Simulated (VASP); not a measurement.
# Si7PO16 (a cell with a defect) in VASP: single point with LDA

Aim: the single point of Si7PO16 (a cell with a defect) with LDA.

All numbers are computed with VASP 6.6.1; they aren't measurements. Logs are shortened: lines on timing, memory, paths and dates and some standing lists are left out, and cuts for length are marked.

## Step 1: The cell of the first run

The cell holds a defect, 24 atoms: a = 8.726 Å, b = 8.726 Å, c = 7.186 Å, α = 65.69°, β = 65.69°, γ = 48.63°.

## Step 2: Single point, LDA

Input file INCAR:

```
  PREC = Accurate
  ENCUT = 520
  EDIFF = 1E-6
  ISMEAR = -1
  SIGMA = 0.01
  LREAL = False
  LASPH = True
  NELM = 120
  ALGO = Normal
  ISIF = 2
  LWAVE = False
  LCHARG = False
  NELECT = 128.0
  NBANDS = 82
  GGA_COMPAT = False
```

Input file KPOINTS:

```
Automatic mesh
0
Gamma
  1 1 1
  0.25 0.25 0.25
```

Input file POSCAR:

```
Si7PO16
1.0
    0.0000000000      5.0813926894      7.0944098913
    5.0813926894      0.0000000000      7.0944098913
    5.0813926894      5.0813926894      0.0000000000
Si P O
7 1 16
Direct
    0.2505481823      0.2484042133      0.4598229046
    0.7493315626      0.7496836361      0.9597940268
    0.0867047533      0.6614135774      0.1211904360
    0.5802863561      0.1654736695      0.6284257697
    0.4196476402      0.8324581544      0.3745942079
    0.9126169529      0.3371941899      0.8703694847
   -0.0004466597     -0.0006304822      0.2912905443
    0.4996042475      0.4993139239      0.7898524720
    0.0772954271      0.2443211202      0.6646915822
    0.6026325485      0.7249978081      0.1828566309
    0.4863491760      0.3480091812      0.7513409766
    1.0023958138      0.8302598604      0.2442613669
    0.4002448279      0.2707687207      0.5091389551
    0.9251894530      0.7517010133      0.9846178727
    0.2060888731      0.8785711607      0.3802905232
    0.6947802706      0.3739181317      0.8794590205
   -0.0060049770      0.1715405232      0.0802379497
    0.5106566532      0.6531126664      0.5885176746
    0.3919071223      0.0327802266      0.3789347395
    0.8597712342      0.5570931626      0.8537422339
    0.3066951064      0.6221831713      0.9523205299
    0.7958468306      0.1170535810      0.4697260133
    0.1372333605      0.4431649647      0.2742763961
    0.6055982176      0.9671032892      0.8075985142
```

Potentials or basis: VASP PAW LDA potentials, release 64 (Si, P, O).

On the command line:

```sh
> cat potpaw_LDA.64/Si/POTCAR potpaw_LDA.64/P/POTCAR potpaw_LDA.64/O/POTCAR > POTCAR
> mpirun -np 1 vasp_std > vasp.out
```

OUTCAR:

```text
PREC = Accurate
   ENCUT = 520
   EDIFF = 1E-6
   ISMEAR = -1
   LREAL = False
   LASPH = True
   NELM = 120
   ISIF = 2
   NELECT = 128.0

 ion  position               nearest neighbor table
   1  0.251  0.248  0.460-  19 1.63  23 1.63  13 1.63   9 1.63   4 3.11   6 3.11   5 3.12   3 3.13

   2  0.749  0.750  0.960-  20 1.63  24 1.63  10 1.63  14 1.63   5 3.11   3 3.11   4 3.12   6 3.13

   3  0.087  0.661  0.121-  23 1.61  12 1.61  14 1.61  21 1.68   2 3.11   1 3.13
   4  0.580  0.165  0.628-  24 1.61  22 1.61  13 1.61  11 1.68   1 3.11   2 3.12
   5  0.420  0.832  0.375-  19 1.61  15 1.61  10 1.61  18 1.68   2 3.11   1 3.12
   6  0.913  0.337  0.870-  20 1.61  17 1.61   9 1.61  16 1.68   1 3.11   2 3.13
   7  1.000  0.999  0.291-  17 1.63  12 1.63  15 1.63  22 1.63
   8  0.500  0.499  0.790-  18 1.54  11 1.54  16 1.54  21 1.54
   9  0.077  0.244  0.665-   6 1.61   1 1.63
  10  0.603  0.725  0.183-   5 1.61   2 1.63
  11  0.486  0.348  0.751-   8 1.54   4 1.68
  12  0.002  0.830  0.244-   3 1.61   7 1.63
  13  0.400  0.271  0.509-   4 1.61   1 1.63
  14  0.925  0.752  0.985-   3 1.61   2 1.63
[... 8 lines left out ...]
  23  0.137  0.443  0.274-   3 1.61   1 1.63
  24  0.606  0.967  0.808-   4 1.61   2 1.63

  LATTYP: Found a body centered tetragonal cell.
 ALAT       =     7.1861744571
 C/A-ratio  =     1.9744608021

  Lattice vectors:

 A1 = (  -5.0813926894,   0.0000000000,   7.0944098913)
 A2 = (   5.0813926894,   0.0000000000,   7.0944098913)
 A3 = (   0.0000000000,   5.0813926894,  -7.0944098913)

Analysis of symmetry for initial positions (statically):
=====================================================================
 Subroutine PRICEL returns:
 Original cell was already a primitive cell.

 Routine SETGRP: Setting up the symmetry group for a
 body centered tetragonal supercell.

 Subroutine GETGRP returns: Found  1 space group operations
 (whereof  1 operations were pure point group operations)
 out of a pool of 16 trial point group operations.

The static configuration has the point symmetry C_1 .

Analysis of symmetry for dynamics (positions and initial velocities):
=====================================================================
 Subroutine PRICEL returns:
 Original cell was already a primitive cell.

 Routine SETGRP: Setting up the symmetry group for a
 body centered tetragonal supercell.

 Subroutine GETGRP returns: Found  1 space group operations
 (whereof  1 operations were pure point group operations)
 out of a pool of 16 trial point group operations.

The dynamic configuration has the point symmetry C_1 .

 Subroutine INISYM returns: Found  1 space group operations
 (whereof  1 operations are pure point group operations),
 and found     1 'primitive' translations

----------------------------------------------------------------------------------------

                                     Primitive cell

  volume of cell :     366.3632

  direct lattice vectors                    reciprocal lattice vectors
     0.000000000  5.081392689  7.094409891    -0.098398221  0.098398221  0.070478025
     5.081392689  0.000000000  7.094409891     0.098398221 -0.098398221  0.070478025
     5.081392689  5.081392689  0.000000000     0.098398221  0.098398221 -0.070478025

  length of vectors
     8.726465686  8.726465686  7.186174457     0.155985806  0.155985806  0.155985806

  position of ions in fractional coordinates (direct lattice)
     0.250548182  0.248404213  0.459822905
     0.749331563  0.749683636  0.959794027
     0.086704753  0.661413577  0.121190436
     0.580286356  0.165473670  0.628425770
     0.419647640  0.832458154  0.374594208
     0.912616953  0.337194190  0.870369485
[... 16 lines left out ...]
     0.137233360  0.443164965  0.274276396
     0.605598218  0.967103289  0.807598514

  ion indices of the primitive-cell ions
   primitive index   ion index
                 1           1
                 2           2
                 3           3
                 4           4
                 5           5
                 6           6
[... 16 lines left out ...]
                23          23
                24          24

----------------------------------------------------------------------------------------

 KPOINTS: Automatic mesh

Automatic generation of k-mesh.
 Grid dimensions read from file:
 generate k-points for:    1    1    1

 Generating k-lattice:

  Cartesian coordinates                     Fractional coordinates (reciprocal lattice)
    -0.098398221  0.098398221  0.070478025     1.000000000  0.000000000  0.000000000
     0.098398221 -0.098398221  0.070478025     0.000000000  1.000000000  0.000000000
     0.098398221  0.098398221 -0.070478025    -0.000000000 -0.000000000  1.000000000

  Length of vectors
     0.155985806  0.155985806  0.155985806

  Shift w.r.t. Gamma in fractional coordinates (k-lattice)
     0.250000000  0.250000000  0.250000000

 Subroutine IBZKPT returns following result:
 ===========================================

 Found      4 irreducible k-points:

 Following reciprocal coordinates:
            Coordinates               Weight
  0.250000  0.250000  0.250000      2.000000
  0.250000  0.000000  0.000000      2.000000
  0.000000  0.000000 -0.250000      2.000000
  0.000000  0.250000  0.000000      2.000000
   k-points           NKPTS =      4   k-points in BZ     NKDIM =      4   number of bands    NBANDS=     82
   number of dos      NEDOS =    301   number of ions     NIONS =     24
   total plane-waves  NPLWV = 264600
   dimension x,y,z NGX =    70 NGY =   70 NGZ =   54
   dimension x,y,z NGXF=   140 NGYF=  140 NGZF=  108
   ions per type =               7   1  16
   NGX,Y,Z   is equivalent  to a cutoff of  13.34, 13.34, 12.49 a.u.
   NGXF,Y,Z  is equivalent  to a cutoff of  26.67, 26.67, 24.98 a.u.
 SYSTEM =  unknown system
   PREC   = accura    normal or accurate (medium, high low for compatibility)
   ISTART =      0    job   : 0-new  1-cont  2-samecut
   ICHARG =      2    charge: 1-file 2-atom 10-const
   ISPIN  =      1    spin polarized calculation?
   LNONCOLLINEAR =      F non collinear calculations
   LSORBIT =      F    spin-orbit coupling
   LASPH  =      T    aspherical Exc in radial PAW
   ENCUT  =  520.0 eV  38.22 Ry    6.18 a.u.  16.23 16.23 13.36*2*pi/ulx,y,z
   NELM   =    120;   NELMIN=  2; NELMDL= -5     # of ELM steps
   EDIFF  = 0.1E-05   stopping-criterion for ELM
   LREAL  =      F    real-space projection
   EDIFFG = 0.1E-04   stopping-criterion for IOM
   NSW    =      0    number of steps for IOM
   IBRION =     -1    ionic relax: 0-MD 1-quasi-New 2-CG
   NFREE  =      0    steps in history (QN), initial steepest desc. (CG)
   ISIF   =      2    stress and relaxation
   ISYM   =      2    0-nonsym 1-usesym 2-fastsym
   POTIM  = 0.5000    time-step for ionic-motion
   TEBEG  =    0.0;   TEEND  =   0.0 temperature during run
   PSTRESS=    0.0 pullay stress
   NELECT =     128.0000    total number of electrons
   NUPDOWN=      -1.0000    fix difference up-down
   EMIN   =  10.00;   EMAX   =-10.00  energy-range for DOS
   EFERMI =   0.00;   METHOD = LEGACY
   ISMEAR =    -1;   SIGMA  =   0.01  broadening in eV -4-tet -1-fermi 0-gaus
   EFERMI_NEDOS =   21; number of points for ismear=-14 and -15
   IALGO  =     38    algorithm
   IMIX   =      4    mixing-type and parameters
     AMIX     =   0.40;   BMIX     =  1.00
     AMIX_MAG =   1.60;   BMIX_MAG =  1.00
  volume/ion in A,a.u.               =      15.27       103.01
  Fermi-wavevector in a.u.,A,eV,Ry     =   1.153031  2.178912 18.088672  1.329480
  Thomas-Fermi vector in A             =   2.289678
   LORBIT       =      0    0 simple, 1 ext, 2 COOP (PROOUT), +10 PAW based schemes
   GGA     = CA    functional components
   LHFCALC =     F    Hartree Fock is set to
   AEXX    =    0.0000 exact exchange contribution
   IVDW    =     0    specifies the selected vdW correction
   LEPSILON=     F    determine dielectric tensor
   LRPA    =     F    only Hartree local field effects (RPA)
 non-spin polarized calculation
  energy-cutoff  :      520.00
  volume of cell :      366.36
 maximum number of plane-waves:      9873
 NGX is ok and might be reduce to    70

 number of electron     128.0000004 magnetization

 Free energy of the ion-electron system (eV)
  ---------------------------------------------------
  ext. energy  EPLUGINS =         0.00000000
  ---------------------------------------------------
  free energy    TOTEN  =      -207.32961519 eV

  energy without entropy =     -207.32961519  energy(sigma->0) =     -207.32961519

 E-fermi :  -0.3928     XC(G=0):  -8.5931

 val. band max:       -0.7060040580   @ k =   0.2500   0.0000   0.0000
 cond. band min:       5.1367015918   @ k =   0.0000   0.2500   0.0000
 fundamental gap:      5.8427056498
 Fermi energy:        -0.3927984962

 k-point     1 :       0.2500    0.2500    0.2500
  band No.  band energies     occupation
      1     -21.5458      2.00000
      2     -19.5142      2.00000
      3     -19.4411      2.00000
      4     -19.4050      2.00000
      5     -19.1057      2.00000
      6     -18.7164      2.00000
[... 68 lines left out ...]
     75       8.4644      0.00000
     76       8.5358      0.00000

 k-point     2 :       0.2500    0.0000    0.0000
  band No.  band energies     occupation
      1     -21.5458      2.00000
      2     -19.5025      2.00000
      3     -19.4439      2.00000
      4     -19.4196      2.00000
      5     -19.0993      2.00000
      6     -18.7129      2.00000
[... 68 lines left out ...]
     75       8.4788      0.00000
     76       8.5320      0.00000

 k-point     3 :       0.0000    0.0000   -0.2500
  band No.  band energies     occupation
      1     -21.5458      2.00000
      2     -19.5151      2.00000
      3     -19.4402      2.00000
      4     -19.4047      2.00000
      5     -19.1059      2.00000
      6     -18.7164      2.00000
[... 68 lines left out ...]
     75       8.4677      0.00000
     76       8.5352      0.00000

 k-point     4 :       0.0000    0.2500    0.0000
  band No.  band energies     occupation
      1     -21.5459      2.00000
      2     -19.5233      2.00000
      3     -19.4188      2.00000
      4     -19.4129      2.00000
      5     -19.1142      2.00000
      6     -18.7201      2.00000
[... 68 lines left out ...]
     75       8.4357      0.00000
     76       8.5968      0.00000
 [bands above 76 left out]

------------------------ aborting loop because EDIFF is reached ----------------------------------------

  FORCE on cell =-STRESS in cart. coord.  units (eV):
  Direction    XX          YY          ZZ          XY          YZ          ZX
  --------------------------------------------------------------------------------------
  -------------------------------------------------------------------------------------
  Total      -20.6916456    -20.6956465    -20.3064593      0.0276510     -0.1594168      0.1508247
  in kB      -90.4885907    -90.5060876    -88.8040962      0.1209232     -0.6971607      0.6595857
  external PRESSURE =     -89.9329248 kB  Pullay stress =       0.0000000 kB

 VOLUME and BASIS-vectors are now :
 -----------------------------------------------------------------------------
  energy-cutoff  :      520.00
  volume of cell :      366.36
      direct lattice vectors                 reciprocal lattice vectors
     0.000000000  5.081392689  7.094409891    -0.098398221  0.098398221  0.070478025
     5.081392689  0.000000000  7.094409891     0.098398221 -0.098398221  0.070478025
     5.081392689  5.081392689  0.000000000     0.098398221  0.098398221 -0.070478025

 POSITION                                       TOTAL-FORCE (eV/Angst)
 -----------------------------------------------------------------------------------
      3.59878      3.60967      3.53977        -0.031829     -0.021726      0.005602
      8.68653      8.68474     10.63463        -0.028767     -0.032475      0.002414
      3.97672      1.05640      5.30746        -0.002830     -0.026072      0.039830
      4.03411      6.14194      5.29073         0.100420     -0.030849      0.007657
      6.13351      4.03585      8.88295        -0.022561      0.098380     -0.004595
      6.13611      9.06005      8.86667        -0.026246     -0.008030     -0.043292
[... 16 lines left out ...]
      3.64560      2.09104      4.11758         0.097961      0.178708      0.233030
      9.01796      7.18101     11.15739        -0.076893      0.172537      0.258990
 -----------------------------------------------------------------------------------
    total drift:                               -0.000027     -0.000516      0.000003

  FREE ENERGIE OF THE ION-ELECTRON SYSTEM (eV)
  ---------------------------------------------------
  free  energy   TOTEN  =      -207.3296151868 eV

  energy  without entropy=     -207.3296151868  energy(sigma->0) =     -207.32961519
```

Run time: 7.1 min. Hardware: 1 thread of Intel Xeon (Emerald Rapids), shared host; peak memory 0.46 GiB.

What came out:

| Quantity | Value |
| --- | --- |
| Free energy | -207.3296 eV |
| Largest force | 0.510 eV/Å |

Forces in eV/Å, atoms in the order of the input:
```
Si  -0.032 -0.022  0.006
Si  -0.029 -0.032  0.002
Si  -0.003 -0.026  0.040
Si   0.100 -0.031  0.008
Si  -0.023  0.098 -0.005
Si  -0.026 -0.008 -0.043
Si   0.027  0.029 -0.002
P    0.037  0.051 -0.007
O    0.170  0.011  0.270
O    0.178 -0.112  0.250
O    0.033  0.102  0.478
O   -0.140  0.015  0.234
O   -0.097  0.173 -0.254
O    0.026  0.166 -0.275
O   -0.028 -0.151  0.209
O    0.022 -0.476  0.168
O   -0.009 -0.142 -0.235
O    0.075  0.022 -0.471
O    0.162 -0.064 -0.255
O    0.175  0.107 -0.228
O   -0.481 -0.007 -0.171
O   -0.159 -0.055 -0.211
O    0.098  0.179  0.233
O   -0.077  0.173  0.259
```

Caveat: the cell carries a net charge on a neutralising background, which shifts energy and pressure; the cell is charged against a uniform background, so pressure and absolute levels hang on convention.
